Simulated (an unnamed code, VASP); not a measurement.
## One calculation of B2C3, two programs

INCAR

```
  PREC = Accurate
  ENCUT = 600
  EDIFF = 1E-6
  ISMEAR = 0
  SIGMA = 0.1
  LREAL = False
  LASPH = True
  NELM = 60
  ALGO = Normal
  ISIF = 3
  LWAVE = False
  LCHARG = False
  GGA = PE
  IBRION = 2
  NSW = 100
  EDIFFG = -0.01
```

The input KPOINTS:

```
regular mesh
0
Gamma
  12 12 8
```

The input POSCAR:

```
B2C3
1.0
    3.4908264500      0.0000000000      0.0000000000
   -1.7454132250      3.0231443859      0.0000000000
    0.0000000000      0.0000000000      5.7176480083
B C
2 3
Direct
    0.3333333333      0.6666666667      0.3651302701
    0.3333333333      0.6666666667      0.6348697299
    0.3333333333      0.6666666667      0.8816317526
    0.3333333333      0.6666666667      0.1183682474
    0.6666666667      0.3333333333      0.0000000000
```

Input for the unnamed code:

```yaml
crystal:
  lattice:
    - [3.49082645, 0.0, 0.0]
    - [-1.745413225, 3.0231443859, 0.0]
    - [0.0, 0.0, 5.7176480083]
  atoms:
    - { symbol: B, position: [0.3333333333, 0.6666666667, 0.3651302701] }
    - { symbol: B, position: [0.3333333333, 0.6666666667, 0.6348697299] }
    - { symbol: C, position: [0.3333333333, 0.6666666667, 0.8816317526] }
    - { symbol: C, position: [0.3333333333, 0.6666666667, 0.1183682474] }
    - { symbol: C, position: [0.6666666667, 0.3333333333, 0.0] }
basis:
  ecutwfc: 420
kpoints:
  mp_grid: { grid: [12, 12, 8] }
hamiltonian:
  xc: pbe
scf:
  occupations: { method: gaussian, width: 0.1 }
output:
  forces: true
  stress: true
  eigenvalues: true
relax:
  adjacent_minimum: "off"
  f_tol: 0.01
  max_steps: 80
  cell: { stress_tol: 0.05 }
```

Alike in both runs: task relaxation of cell and atoms; functional PBE; k mesh 12 × 12 × 8; occupations gaussian, width 0.1 eV; no spin polarisation.

```csv
,VASP,unnamed code
version,VASP 6.6.1,unnamed code
potentials or method,"VASP PAW PBE potentials, release 64 (B, C)","scalar-relativistic, plane waves, PAW"
plane-wave cutoff (eV),600,420
valence electrons in the cell,18,18
```

The unnamed code gave:

| Property | Result |
| --- | --- |
| gap on the k mesh at the Fermi level, each at its own relaxed structure (eV) | none |
| relaxed volume (Å³/atom) | 11.96 |
| relaxed length of the cell vector where the two differ most in proportion (Å) | 3.474 |

Task: Which values does VASP return?

Result: gap on the k mesh at the Fermi level, each at its own relaxed structure (eV): none; relaxed volume (Å³/atom): 11.93; relaxed length of the cell vector where the two differ most in proportion (Å): 3.470.

A gap of «none» marks a metal or a gap that the smearing closes.

Time and hardware:

- unnamed code: 96 s of wall time on 1 thread of an Intel Xeon at 2.5 GHz (Skylake/Cascade Lake), started by `dft run input.yaml --threads 1 --pin off --max-ram 2560MiB --backend cpu --events-out ev --progress --plain --runs-dir out`.

Each time is that of a single run on a host shared with other jobs, which can slow it. The unnamed code's time covers its whole relaxation, of 6 steps. The unnamed code was a development build.
